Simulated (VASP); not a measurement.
Wanted: the native input for a VASP 6.6.1 run.

* Task: relaxation of cell and atoms
* Functional: PBE
* Potentials or basis: VASP PAW PBE potentials, release 64 (Sn_d, Se)
* Cutoff: 500 eV
* k mesh: 4 × 4 × 4
* Occupations: gaussian, width 0.1 eV
* Spin: no spin polarisation
* Dipole correction: no
* Second try: timeout
* Further INCAR settings: ALGO = Normal; EDIFF = 1e-07; IBRION = 2; EDIFFG = -0.04; NSW = 90; ISIF = 3

The structure of SnSe2 lies in POSCAR:

```
SnSe2
1.0
    6.1840599900      0.0000000000      0.0000000000
    0.0000000000      6.1840599900      0.0000000000
    0.0000000000      0.0000000000      5.4447646300
Sn Se
2 4
Direct
    0.0000000000      0.0000000000      0.0000000000
    0.5000000000      0.5000000000      0.0000000000
    0.2120342100      0.2120342100      0.0000000000
    0.7879657900      0.7879657900      0.0000000000
    0.7879657900      0.2120342100      0.0000000000
    0.2120342100      0.7879657900      0.0000000000
```

The cell was generated, and may not be a known phase.

One way to write it, as run:

INCAR

```
ALGO = Normal
EDIFF = 1E-7
EDIFFG = -0.04
ENCUT = 500
GGA = PE
GGA_COMPAT = False
IBRION = 2
ISIF = 3
ISMEAR = 0
KPAR = 8
LASPH = True
LCHARG = False
LREAL = False
LWAVE = False
NELM = 120
NELMIN = 4
NSW = 90
PREC = Accurate
SIGMA = 0.1
```

KPOINTS

```
k-points
0
Gamma
  4 4 4
```

Potentials or basis: VASP PAW PBE potentials, release 64 (Sn_d, Se).

Command:

```bash
$ cat potpaw_PBE.64/Sn_d/POTCAR potpaw_PBE.64/Se/POTCAR > POTCAR
$ mpirun -np 8 vasp_std > vasp.out
```

It gave:

```json
{"Relaxed cell": "a = 7.454 Å, b = 7.454 Å, c = 5.997 Å, α = 90.00°, β = 90.00°, γ = 90.00°", "Space group after relaxing (to 0.1 Å)": "P4/mmm (No. 123)", "Pressure after relaxing": "0.0 GPa", "Largest force after relaxing": "0.016 eV/Å", "Band gap on the k mesh": "0.22 eV (least direct gap 0.24 eV)"}
```

Caveat: semilocal functionals underestimate gaps, and a narrow one can read as zero; spin-orbit coupling is left out, which moves the levels of the heavy elements.

It took 21 min on 8 MPI ranks on AMD EPYC 7R13 Processor (Zen 3) (shared host), peak memory 0.39 GiB a rank.
